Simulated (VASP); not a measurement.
# HClF2 (P6/mmm) in VASP: further runs

The runs below take HClF2 through relaxation of cell and atoms, single point, with PBE+D3(BJ).

Everything below comes from runs of VASP 6.6.1. Logs are shortened: lines on timing, memory, paths and dates and some standing lists are left out, and cuts for length are marked.

## (1) The cell of the first run

The structure is hexagonal, space group P6/mmm (No. 191). Conventional cell: a = 3.629 Å, b = 3.629 Å, c = 6.214 Å, α = 90.00°, β = 90.00°, γ = 120.00°. Within 1.9 Å of H (site symmetry 6/mmm) lie 2 F at 1.39 Å. Within 2.3 Å of Cl (site symmetry 6/mmm) lie 2 F at 1.72 Å. F (site symmetry 6mm) has 1 H at 1.39 Å and 1 Cl at 1.72 Å within 1.9 Å.

The cell was generated, and may not be a known phase.

## (2) Relaxation of cell and atoms, PBE+D3(BJ)

Contents of INCAR:

```
PREC = Accurate
ENCUT = 600
EDIFF = 1E-6
ISMEAR = 0
SIGMA = 0.1
LREAL = False
LASPH = True
NELM = 100
ALGO = Normal
ISIF = 3
LWAVE = False
LCHARG = False
GGA = PE
IVDW = 12
IBRION = 2
NSW = 90
EDIFFG = -0.04
```

Contents of KPOINTS:

```
Automatic mesh
0
Gamma
  6 6 4
```

Contents of POSCAR:

```
HClF2
1.0
    3.6285924600      0.0000000000      0.0000000000
   -1.8142962300      3.1424532500      0.0000000000
    0.0000000000      0.0000000000      6.2142998300
H Cl F
1 1 2
Direct
    0.0000000000      0.0000000000      0.5000000000
    0.0000000000      0.0000000000      0.0000000000
    0.0000000000      0.0000000000      0.2762381000
    0.0000000000      0.0000000000      0.7237619000
```

Potentials or basis: VASP PAW PBE potentials, release 64 (H, Cl, F).

On the command line:

```bash
cat potpaw_PBE.64/H/POTCAR potpaw_PBE.64/Cl/POTCAR potpaw_PBE.64/F/POTCAR > POTCAR
mpirun -np 1 vasp_std > vasp.out
```

OUTCAR:

```text
PREC = Accurate
   ENCUT = 600
   EDIFF = 1E-6
   ISMEAR = 0
   LREAL = False
   LASPH = True
   NELM = 100
   ISIF = 3
   GGA = PE
   IVDW = 12
   IBRION = 2
   NSW = 90
   EDIFFG = -0.04
 IVDW          = 12

 ion  position               nearest neighbor table
   1  0.000  0.000  0.500-   3 1.39   4 1.39
   2  0.000  0.000  0.000-   3 1.72   4 1.72
   3  0.000  0.000  0.276-   1 1.39   2 1.72
   4  0.000  0.000  0.724-   1 1.39   2 1.72

  LATTYP: Found a hexagonal cell.
 ALAT       =     3.6285924600
 C/A-ratio  =     1.7125923891

  Lattice vectors:

 A1 = (   3.6285924600,   0.0000000000,   0.0000000000)
 A2 = (  -1.8142962300,   3.1424532500,   0.0000000000)
 A3 = (   0.0000000000,   0.0000000000,   6.2142998300)

Analysis of symmetry for initial positions (statically):
=====================================================================
 Subroutine PRICEL returns:
 Original cell was already a primitive cell.

 Routine SETGRP: Setting up the symmetry group for a
 hexagonal supercell.

 Subroutine GETGRP returns: Found 24 space group operations
 (whereof 24 operations were pure point group operations)
 out of a pool of 24 trial point group operations.

The static configuration has the point symmetry D_6h.

Analysis of symmetry for dynamics (positions and initial velocities):
=====================================================================
 Subroutine PRICEL returns:
 Original cell was already a primitive cell.

 Routine SETGRP: Setting up the symmetry group for a
 hexagonal supercell.

 Subroutine GETGRP returns: Found 24 space group operations
 (whereof 24 operations were pure point group operations)
 out of a pool of 24 trial point group operations.

The dynamic configuration has the point symmetry D_6h.

 Subroutine INISYM returns: Found 24 space group operations
 (whereof 24 operations are pure point group operations),
 and found     1 'primitive' translations

----------------------------------------------------------------------------------------

                                     Primitive cell

  volume of cell :      70.8597

  direct lattice vectors                    reciprocal lattice vectors
     3.628592460  0.000000000  0.000000000     0.275588954  0.159111357  0.000000000
    -1.814296230  3.142453250  0.000000000     0.000000000  0.318222713  0.000000000
     0.000000000  0.000000000  6.214299830     0.000000000  0.000000000  0.160919175

  length of vectors
     3.628592460  3.628592460  6.214299830     0.318222713  0.318222713  0.160919175

  position of ions in fractional coordinates (direct lattice)
     0.000000000  0.000000000  0.500000000
     0.000000000  0.000000000  0.000000000
     0.000000000  0.000000000  0.276238100
     0.000000000  0.000000000  0.723761900

  ion indices of the primitive-cell ions
   primitive index   ion index
                 1           1
                 2           2
                 3           3
                 4           4

----------------------------------------------------------------------------------------

 KPOINTS: Automatic mesh

Automatic generation of k-mesh.
 Grid dimensions read from file:
 generate k-points for:    6    6    4

 Generating k-lattice:

  Cartesian coordinates                     Fractional coordinates (reciprocal lattice)
     0.045931492  0.026518559  0.000000000     0.166666667  0.000000000  0.000000000
     0.000000000  0.053037119  0.000000000     0.000000000  0.166666667  0.000000000
     0.000000000  0.000000000  0.040229794     0.000000000  0.000000000  0.250000000

  Length of vectors
     0.053037119  0.053037119  0.040229794

  Shift w.r.t. Gamma in fractional coordinates (k-lattice)
     0.000000000  0.000000000  0.000000000

 Subroutine IBZKPT returns following result:
 ===========================================

 Found     21 irreducible k-points:

 Following reciprocal coordinates:
            Coordinates               Weight
  0.000000  0.000000  0.000000      1.000000
  0.166667  0.000000  0.000000      6.000000
  0.333333  0.000000  0.000000      6.000000
  0.500000  0.000000  0.000000      3.000000
  0.166667  0.166667  0.000000      6.000000
  0.333333  0.166667  0.000000     12.000000
[... 13 lines left out ...]
  0.333333  0.166667  0.500000     12.000000
  0.333333  0.333333  0.500000      2.000000
   k-points           NKPTS =     21   k-points in BZ     NKDIM =     21   number of bands    NBANDS=     15
   number of dos      NEDOS =    301   number of ions     NIONS =      4
   total plane-waves  NPLWV =  45000
   dimension x,y,z NGX =    30 NGY =   30 NGZ =   50
   dimension x,y,z NGXF=    60 NGYF=   60 NGZF=  100
   ions per type =               1   1   2
   NGX,Y,Z   is equivalent  to a cutoff of  13.74, 13.74, 13.38 a.u.
   NGXF,Y,Z  is equivalent  to a cutoff of  27.49, 27.49, 26.75 a.u.
 SYSTEM =  unknown system
   PREC   = accura    normal or accurate (medium, high low for compatibility)
   ISTART =      0    job   : 0-new  1-cont  2-samecut
   ICHARG =      2    charge: 1-file 2-atom 10-const
   ISPIN  =      1    spin polarized calculation?
   LNONCOLLINEAR =      F non collinear calculations
   LSORBIT =      F    spin-orbit coupling
   LASPH  =      T    aspherical Exc in radial PAW
   ENCUT  =  600.0 eV  44.10 Ry    6.64 a.u.   7.25  7.25 12.41*2*pi/ulx,y,z
   NELM   =    100;   NELMIN=  2; NELMDL= -5     # of ELM steps
   EDIFF  = 0.1E-05   stopping-criterion for ELM
   LREAL  =      F    real-space projection
   EDIFFG = -.4E-01   stopping-criterion for IOM
   NSW    =     90    number of steps for IOM
   IBRION =      2    ionic relax: 0-MD 1-quasi-New 2-CG
   NFREE  =      1    steps in history (QN), initial steepest desc. (CG)
   ISIF   =      3    stress and relaxation
   ISYM   =      2    0-nonsym 1-usesym 2-fastsym
   POTIM  = 0.5000    time-step for ionic-motion
   TEBEG  =    0.0;   TEEND  =   0.0 temperature during run
   PSTRESS=    0.0 pullay stress
   NELECT =      22.0000    total number of electrons
   NUPDOWN=      -1.0000    fix difference up-down
   EMIN   =  10.00;   EMAX   =-10.00  energy-range for DOS
   EFERMI =   0.00;   METHOD = LEGACY
   ISMEAR =     0;   SIGMA  =   0.10  broadening in eV -4-tet -1-fermi 0-gaus
   EFERMI_NEDOS =   21; number of points for ismear=-14 and -15
   IALGO  =     38    algorithm
   IMIX   =      4    mixing-type and parameters
     AMIX     =   0.40;   BMIX     =  1.00
     AMIX_MAG =   1.60;   BMIX_MAG =  1.00
  volume/ion in A,a.u.               =      17.71       119.55
  Fermi-wavevector in a.u.,A,eV,Ry     =   1.108535  2.094827 16.719510  1.228849
  Thomas-Fermi vector in A             =   2.245063
   LORBIT       =      0    0 simple, 1 ext, 2 COOP (PROOUT), +10 PAW based schemes
   GGA     = PE    functional components
   LHFCALC =     F    Hartree Fock is set to
   AEXX    =    0.0000 exact exchange contribution
   IVDW    =    12    specifies the selected vdW correction
   LEPSILON=     F    determine dielectric tensor
   LRPA    =     F    only Hartree local field effects (RPA)
 conjugate gradient relaxation of ions
 non-spin polarized calculation
 Gauss-broadening in eV      SIGMA  =   0.10
  energy-cutoff  :      600.00
  volume of cell :       70.86
 maximum number of plane-waves:      2379
 NGX is ok and might be reduce to    30

--------------------------------------- Ionic step        1  -------------------------------------------

 number of electron      21.9999990 magnetization

 Free energy of the ion-electron system (eV)
  ---------------------------------------------------
  ext. energy  EPLUGINS =         0.00000000
  ---------------------------------------------------
  free energy    TOTEN  =       -10.22609697 eV

  energy without entropy =      -10.22609697  energy(sigma->0) =      -10.22609697

------------------------ aborting loop because EDIFF is reached ----------------------------------------

 Edisp (eV)   -0.21742

 E8    (eV) :    -0.0584

  FORCE on cell =-STRESS in cart. coord.  units (eV):
  Direction    XX          YY          ZZ          XY          YZ          ZX
  --------------------------------------------------------------------------------------
  -------------------------------------------------------------------------------------
  Total       0.15781     0.15781     3.76994     0.00000    -0.00000     0.00000
  in kB       3.56819     3.56819    85.24035     0.00000    -0.00000     0.00000
  external pressure =       30.79 kB  Pullay stress =        0.00 kB
[... 103 lines left out ...]
  FREE ENERGIE OF THE ION-ELECTRON SYSTEM (eV)
  ---------------------------------------------------
  free  energy   TOTEN  =       -11.6626773858 eV

  energy  without entropy=      -11.6625692914  energy(sigma->0) =      -11.66262334

[... ionic steps 4 to 7 ...]

--------------------------------------- Ionic step        8  -------------------------------------------

 number of electron      21.9999988 magnetization

------------------------ aborting loop because EDIFF is reached ----------------------------------------

 Edisp (eV)   -0.20672

 E8    (eV) :    -0.0558
[... 73 lines left out ...]
  energy  without entropy=      -11.9217190720  energy(sigma->0) =      -11.92171907

--------------------------------------- Ionic step       10  -------------------------------------------

 number of electron      21.9999990 magnetization

 Free energy of the ion-electron system (eV)
  ---------------------------------------------------
  ext. energy  EPLUGINS =         0.00000000
  ---------------------------------------------------
  free energy    TOTEN  =       -11.71507365 eV

  energy without entropy =      -11.71507365  energy(sigma->0) =      -11.71507365

 E-fermi :  -2.1132     XC(G=0):  -7.2372

 val. band max:       -2.5388733509   @ k =   0.0000   0.0000   0.5000
 cond. band min:      -1.4858789650   @ k =   0.0000   0.0000   0.5000
 fundamental gap:      1.0529943860
 Fermi energy:        -2.1131558676

 k-point     1 :       0.0000    0.0000    0.0000
  band No.  band energies     occupation
      1     -26.2233      2.00000
      2     -25.0636      2.00000
      3     -17.1432      2.00000
      4      -9.4830      2.00000
      5      -9.2282      2.00000
      6      -6.2206      2.00000
      7      -6.2206      2.00000
      8      -5.4301      2.00000
      9      -5.4301      2.00000
     10      -2.6541      2.00000
     11      -2.6541      2.00000
     12       0.4521      0.00000
     13       3.8571      0.00000
     14       6.7927      0.00000
     15       8.0120      0.00000
[... 393 lines left out ...]
  FREE ENERGIE OF THE ION-ELECTRON SYSTEM (eV)
  ---------------------------------------------------
  free  energy   TOTEN  =       -11.9219168938 eV

  energy  without entropy=      -11.9219168938  energy(sigma->0) =      -11.92191689

 reached required accuracy - stopping structural energy minimisation
```

Run time: 100 s. Hardware: 1 thread of Intel Xeon 6975P-C (Granite Rapids), shared host; peak memory 0.22 GiB.

Results:

```
Free energy                           : -11.9219 eV
Relaxed volume                        : 17.35 Å³/atom
Relaxed cell                          : a = 3.642 Å, b = 3.642 Å, c = 6.044 Å, α = 90.00°, β = 90.00°, γ = 120.00°
Space group after relaxing (to 0.1 Å) : P6/mmm (No. 191)
Energy gained by relaxing             : 369.6 meV/atom
Ionic steps                           : 10
Pressure after relaxing               : 0.2 GPa
Largest force after relaxing          : 0.017 eV/Å
Band gap on the k mesh                : 1.05 eV
Dispersion energy per atom            : -0.052 eV
```

Forces in eV/Å, atoms in the order of the input:
```
H    0.000  0.000  0.000
Cl   0.000  0.000  0.000
F    0.000  0.000  0.017
F    0.000  0.000 -0.017
```

Step by step:
| step | energy change (eV) | largest force (eV/Å) | pressure (GPa) | volume (Å³) |
| --- | --- | --- | --- | --- |
| 1 | 0.0000 | 6.1569 | 3.08 | 70.86 |
| 2 | -1.0709 | 1.1134 | -4.74 | 74.36 |
| 3 | -1.2192 | 0.5873 | -5.64 | 73.33 |
| 4 | -1.1606 | 3.8122 | 5.47 | 67.59 |
| 5 | -1.4373 | 0.8567 | -1.36 | 70.38 |
| 6 | -1.4742 | 0.3761 | 0.36 | 69.24 |
| 7 | -1.4779 | 0.0758 | -0.15 | 69.50 |
| 8 | -1.4778 | 0.0969 | -0.08 | 69.48 |
| 9 | -1.4782 | 0.0323 | 0.34 | 69.38 |
| 10 | -1.4784 | 0.0166 | 0.18 | 69.42 |

Final structure:
```yaml
crystal:
  lattice:
    - [3.64177, 0.00000, 0.00000]
    - [-1.82088, 3.15387, 0.00000]
    - [0.00000, 0.00000, 6.04376]
  atoms:
    - { symbol: H, position: [0.00000, 0.00000, 0.50000] }
    - { symbol: Cl, position: [0.00000, 0.00000, 0.00000] }
    - { symbol: F, position: [0.00000, 0.00000, 0.31236] }
    - { symbol: F, position: [0.00000, 0.00000, 0.68764] }
```

(Continued in part 2 of 2.)
